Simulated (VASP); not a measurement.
SnO: single point with PBE+D3(BJ)

The system is SnO.

```
Sn O
1.0
     3.83710    0.00000    0.00000
     0.00000    3.83710    0.00000
     0.00000    0.00000    4.76213
Sn O
2 2
Direct
  0.02304 0.52304 0.24324
  0.47696 0.97696 0.75676
  0.99686 0.00314 0.00000
  0.50314 0.49686 0.00000
```

This cell differs from its parent crystal: mode 4 (110.2 1/cm) frozen in, largest displacement +0.125 Å.

```
Program                : VASP 6.6.1
Task                   : single point
Functional             : PBE
Dispersion             : D3(BJ)
Potentials or basis    : VASP PAW PBE potentials, release 64 (Sn_d, O)
Cutoff                 : 520 eV
k mesh                 : 12 × 12 × 10
Occupations            : gaussian, width 0.15 eV
Spin                   : no spin polarisation
Dipole correction      : no
Further INCAR settings : ALGO = Normal; EDIFF = 1e-06; NBANDS = 28
```

```json
{
  "Pressure": "0.9 GPa",
  "Largest force": "0.725 eV/Å",
  "Dispersion energy per atom": "-0.235 eV"
}
```

Forces on the atoms (eV/Å):
```
Sn  -0.489 -0.489  0.216
Sn   0.489  0.489 -0.216
O   -0.012  0.012  0.000
O    0.012 -0.012  0.000
```

Stress tensor (GPa, compression positive):
```
 0.86  0.20 -1.96
 0.20  0.86 -1.96
-1.96 -1.96  1.05
```

Levels at points of the mesh, in eV from the Fermi level:
| k point | band 17 | band 18 | band 19 | band 20 | band 21 | band 22 | band 23 | band 24 |
| --- | --- | --- | --- | --- | --- | --- | --- | --- |
| (0.00, 0.00, 0.00) | -3.47 | -3.16 | -3.13 | -0.11 | 2.00 | 4.45 | 4.48 | 4.53 |
| (0.50, 0.00, 0.00) | -4.83 | -4.71 | -2.99 | -2.56 | 3.11 | 3.20 | 5.57 | 5.83 |
| (0.50, 0.50, 0.00) | -2.52 | -2.50 | -2.08 | -1.92 | -0.08 | -0.03 | 4.39 | 4.47 |
| (0.00, 0.00, 0.50) | -3.18 | -3.16 | -3.08 | -2.20 | 1.54 | 2.78 | 2.84 | 3.48 |
| (0.50, 0.00, 0.50) | -4.79 | -4.69 | -1.91 | -1.64 | 2.56 | 2.59 | 4.87 | 5.52 |
| (0.50, 0.50, 0.50) | -2.84 | -2.81 | -2.52 | -2.50 | 2.25 | 2.26 | 4.04 | 4.15 |

It took 6.2 min on 1 thread of AMD EPYC 9R45 96-Core Processor (Zen 5), on a shared host, peak memory 0.63 GiB.

Caveat: the cell differs from its parent crystal (mode 4 (110.2 1/cm) frozen in, largest displacement +0.125 Å); spin-orbit coupling is left out, which moves the levels of the heavy elements; pairwise dispersion overbinds metals, which lowers pressure and volume.
